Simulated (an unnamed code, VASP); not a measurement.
# Two plane-wave programs on CsCl

```xyz
2
Lattice="3.9581 0.0000 0.0000 0.0000 3.9581 0.0000 0.0000 0.0000 3.7932" Properties=species:S:1:pos:R:3 pbc="T T T"
Cs    0.0000    0.0000    0.0000
Cl    1.9790    1.9790    1.8966
```

Change from the starting cell: strain -0.040 along x and y, -0.080 along z, atoms carried along.

Alike in both runs: task single point; functional r2SCAN; k mesh 6 × 6 × 6; occupations gaussian, width 0.05 eV; no spin polarisation.

|  | VASP | unnamed code |
| --- | --- | --- |
| version | VASP 6.6.1 | unnamed code |
| potentials or method | VASP PAW PBE potentials, release 64 (Cs_sv, Cl) | scalar-relativistic, plane waves, PAW |
| plane-wave cutoff (eV) | 550 | 500 |
| valence electrons in the cell | 16 | 16 |

The unnamed code gave:

- gap on the k mesh at the Fermi level (eV): 5.48
- least direct gap on the mesh (eV): 5.48
- pressure (GPa): 5.1
- traceless stress, the component that is largest in VASP (GPa): 0.98

What did VASP give for the same quantities?

gap on the k mesh at the Fermi level (eV): 5.47; least direct gap on the mesh (eV): 5.47; pressure (GPa): 5.3; traceless stress, the component that is largest in VASP (GPa): 0.99.

VASP's potentials were made for PBE, not for r2SCAN. With one functional, cell and mesh, what is left measures potentials, basis and numerics.

Neither program's run includes spin-orbit coupling.

Time and hardware:

|  | VASP | unnamed code |
| --- | --- | --- |
| wall time | not given | 5.4 s |
| run on | 1 core | 1 thread |
| processor | Intel Xeon 8259CL | Arm Neoverse V1 |
| launch command | `mpirun -np 1 vasp_std > vasp.out` | `dft run input.yaml --threads 1 --pin off --max-ram 2560MiB --backend cpu --events-out ev --progress --plain --runs-dir out` |

Each run was timed once on a host shared with other jobs, which can slow it. A run may also have computed things that aren't shown. The unnamed code was a development build.
